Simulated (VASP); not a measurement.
Wanted: the native input for a VASP 6.6.1 run.

| Item | Value |
| --- | --- |
| Task | single point |
| Functional | PBE |
| Potentials or basis | VASP PAW PBE potentials, release 64 (Pt, S) |
| Cutoff | 400 eV |
| k mesh | 12 × 12 × 1 |
| Occupations | gaussian, width 0.1 eV |
| Spin | no spin polarisation |
| Dipole correction | yes |
| Further INCAR settings | ALGO = Normal; EDIFF = 1e-06; NBANDS = 26; NELMDL = -8 |

The structure of Pt3S lies in POSCAR:

```
Pt3S
1.0
    2.8071640675      0.0000000000      0.0000000000
   -1.4035820338      2.4310753951      0.0000000000
    0.0000000000      0.0000000000     20.1192652917
Pt S
3 1
Direct
    0.6666666667      0.3333333334      0.1988144170
    0.3333333333      0.6666666666      0.3136149989
    0.0000000000      0.0000000000      0.4284085510
    0.3333333333      0.1666666667      0.5366974114
```

These files were run (other wordings do the same):

INCAR

```
SYSTEM = Pt3S
PREC     = Accurate       ! precision mode
ENCUT    = 400            ! plane-wave cutoff, eV
EDIFF    = 1E-6           ! SCF threshold, eV
ISMEAR   = 0              ! smearing method
SIGMA    = 0.1            ! smearing width, eV
LREAL    = .FALSE.        ! projectors in reciprocal space
LASPH    = .TRUE.         ! aspherical terms in the spheres
NELM     = 120            ! most SCF steps
ALGO     = Normal         ! electronic algorithm
ISIF     = 2              ! what is computed and relaxed
LWAVE    = .FALSE.        ! write WAVECAR
LCHARG   = .FALSE.        ! write CHGCAR
LDIPOL   = .TRUE.       
IDIPOL   = 3            
DIPOL    = 0.5 0.5 0.369
GGA      = PE             ! functional
NBANDS   = 26             ! bands
GGA_COMPAT= .FALSE.      
NELMDL   = -8
```

KPOINTS

```
regular mesh
0
G
  12 12 1
  0 0 0
```

Potentials or basis: VASP PAW PBE potentials, release 64 (Pt, S).

Run with:

```console
$ cat potpaw_PBE.64/Pt/POTCAR potpaw_PBE.64/S/POTCAR > POTCAR
$ mpirun -np 1 vasp_std > vasp.out
```

It gave:

```
Largest force          : 0.669 eV/Å
Band gap on the k mesh : zero (bands 18 and 19 overlap by 0.97 eV)
```

Caveat: spin-orbit coupling is left out, which moves the levels of the heavy elements.

It took 7.3 min on 1 thread of Intel Xeon 8481C, on a shared host, peak memory 0.24 GiB.
